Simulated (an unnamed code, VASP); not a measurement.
## Two plane-wave programs on Y2Zr

```
Y Zr
1.0
     0.00000    4.43889    4.43889
     4.43889    0.00000    4.43889
     4.43889    4.43889    0.00000
Y Zr
4 2
Direct
  0.62500 0.62500 0.62500
  0.12500 0.62500 0.62500
  0.62500 0.62500 0.12500
  0.62500 0.12500 0.62500
  0.00000 0.00000 0.00000
  0.25000 0.25000 0.25000
```

Alike in both runs: functional PBE; k mesh 4 × 4 × 4; occupations gaussian, width 0.1 eV; no spin polarisation.

The unnamed code relaxed the structure, and its values are those at the end. VASP's run is a single point on that final structure, the one shown.

|  | VASP | unnamed code |
| --- | --- | --- |
| version | VASP 6.6.1 | unnamed code |
| potentials or method | VASP PAW PBE potentials, release 64 (Y_sv, Zr_sv) | scalar-relativistic, plane waves, PAW |
| plane-wave cutoff (eV) | 520 | 420 |
| valence electrons in the cell | 68 | 68 |

|  | VASP | unnamed code | unnamed code less VASP |
| --- | --- | --- | --- |
| gap on the k mesh at the Fermi level (eV) | none | none | - |
| pressure (GPa) | 0.0 | 0.1 | +0.12 |

A gap of «none» marks a metal or a gap that the smearing closes.

Cost of the runs:

- unnamed code: 19 s of wall time on 1 thread of an Arm Neoverse V1, started by `dft run input.yaml --threads 1 --pin off --max-ram 2560MiB --backend cpu --events-out ev --progress --plain --runs-dir out`.

Each run was timed once on a shared host, so it is rough. The unnamed code's time covers its whole relaxation, of 5 steps. The unnamed code was a development build. These times show the scale of the cost.
